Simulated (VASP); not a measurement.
Input of a VASP 6.6.1 run:

File INCAR:

```
ALGO = Fast
EDIFF = 1E-7
ENCUT = 520
GGA = PE
ISIF = 2
ISMEAR = 0
LASPH = True
LCHARG = False
LREAL = False
LWAVE = False
NBANDS = 19
NELM = 60
PREC = Accurate
SIGMA = 0.1
```

The input KPOINTS:

```
k-points
0
Gamma
  18 18 18
```

File POSCAR:

```
Cr
1.0
    2.6769602153      0.0000000000      0.0000000000
    0.0000000000      2.6769602153      0.0000000000
    0.0000000000      0.0000000000      2.9503518969
Cr
2
Direct
    0.0000000000      0.0000000000      0.0000000000
    0.5000000000      0.5000000000      0.5000000000
```

Potentials or basis: VASP PAW PBE potentials, release 64 (Cr_pv).

The run is started by

```sh
$ cat potpaw_PBE.64/Cr_pv/POTCAR > POTCAR
$ mpirun -np 1 vasp_std > vasp.out
```

**Question.** What does it give for the band gap on the k mesh?

**Answer.** Zero (band 12 reaches 14.18 eV, above the bottom of band 13 at 11.68 eV).

**Question.** Estimate the pressure.

**Answer.** 28.8 GPa.

Stress tensor (GPa, compression positive):
```
40.87  0.00  0.00
 0.00 40.87  0.00
 0.00  0.00  4.53
```

Caveat: the cell differs from its parent crystal (biaxial strain in the a-b plane: -6.0 %); the run has no spin polarisation. Spin polarisation is off, so any magnetic state and its effect on volume and gap are missing.

Time and hardware: the PBE single point behind this (2 atoms in its input) took 2.2 min on one MPI rank of Intel Xeon Platinum 8488C (Sapphire Rapids). The host was shared, so the time is rough.
